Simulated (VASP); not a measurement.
# SnC3: single point with PBE

The system is SnC3.

```
CELL_PARAMETERS angstrom
1.57157 0.90735 5.20525
-1.57157 0.90735 5.20525
0.00000 -1.81470 5.20525
ATOMIC_POSITIONS crystal
C 0.01472 0.01472 0.01472
C 0.47689 0.47689 0.47689
C 0.38319 0.38319 0.38319
Sn 0.87520 0.87520 0.87520
```

```
Program                : VASP 6.6.1
Task                   : single point
Functional             : PBE
Potentials or basis    : VASP PAW PBE potentials, release 64 (C, Sn_d)
Cutoff                 : 520 eV
k mesh                 : 10 × 10 × 10
Occupations            : fermi-dirac, width 0.02 eV
Spin                   : no spin polarisation
Dipole correction      : no
Further INCAR settings : ALGO = Normal; EDIFF = 1e-06; NBANDS = 21
```

```
Pressure               : 0.0 GPa
Largest force          : 0.056 eV/Å
Band gap on the k mesh : zero (bands 13 and 14 overlap by 0.05 eV)
```

Forces on the atoms (eV/Å):
```
C    0.000  0.000  0.001
C    0.000  0.000  0.056
C    0.000  0.000 -0.030
Sn   0.000  0.000 -0.027
```

Levels at points of the mesh, in eV from the Fermi level:
| k point | band 10 | band 11 | band 12 | band 13 | band 14 | band 15 | band 16 | band 17 |
| --- | --- | --- | --- | --- | --- | --- | --- | --- |
| (0.00, 0.00, 0.00) | -3.70 | -2.55 | -0.10 | 0.04 | 0.04 | 1.84 | 3.36 | 3.36 |
| (0.50, 0.00, 0.00) | -6.98 | -5.27 | -5.15 | -2.15 | 1.17 | 3.20 | 4.50 | 5.70 |
| (0.50, 0.50, 0.00) | -5.70 | -5.45 | -2.55 | -1.30 | 0.37 | 1.06 | 3.04 | 4.53 |
| (0.50, 0.50, 0.50) | -3.57 | -3.57 | -0.46 | -0.46 | 0.09 | 2.58 | 3.81 | 3.81 |

It took 7.2 min on 1 thread of AMD EPYC 7R43 64-Core Processor (Zen 3), on a shared host, peak memory 0.26 GiB.

Caveat: semilocal functionals underestimate gaps, and a narrow one can read as zero; spin-orbit coupling is left out, which moves the levels of the heavy elements.
